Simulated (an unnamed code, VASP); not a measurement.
# Pb: VASP beside the unnamed code

```
CELL_PARAMETERS angstrom
-3.07910 3.07910 1.64423
3.07910 -3.07910 1.64423
3.07910 3.07910 -1.64423
ATOMIC_POSITIONS crystal
Pb 0.00000 0.00000 0.00000
Pb 0.75000 0.25000 0.50000
```

Alike in both runs: functional PBEsol; k mesh 18 × 18 × 18; occupations gaussian, width 0.1 eV; no spin polarisation.

The unnamed code relaxed the structure, and its values are those at the end. VASP's run is a single point on that final structure, the one shown.

```csv
,VASP,unnamed code
version,VASP 6.6.1,unnamed code
potentials or method,"VASP PAW PBE potentials, release 64 (Pb_d)","scalar-relativistic, plane waves, PAW"
plane-wave cutoff (eV),520,420
valence electrons in the cell,28,28
```

The unnamed code gave:

```
gap on the k mesh at the Fermi level (eV) : none
pressure (GPa)                            : 0.0
```

Question: Which values does VASP return?

Answer: gap on the k mesh at the Fermi level (eV): none; pressure (GPa): -0.1.

VASP's potentials were made for PBE, not for PBEsol. A gap of «none» marks a metal or a gap that the smearing closes. The functional is the same, so the differences come from potentials, cutoffs and numerics.

Neither program's run includes spin-orbit coupling.
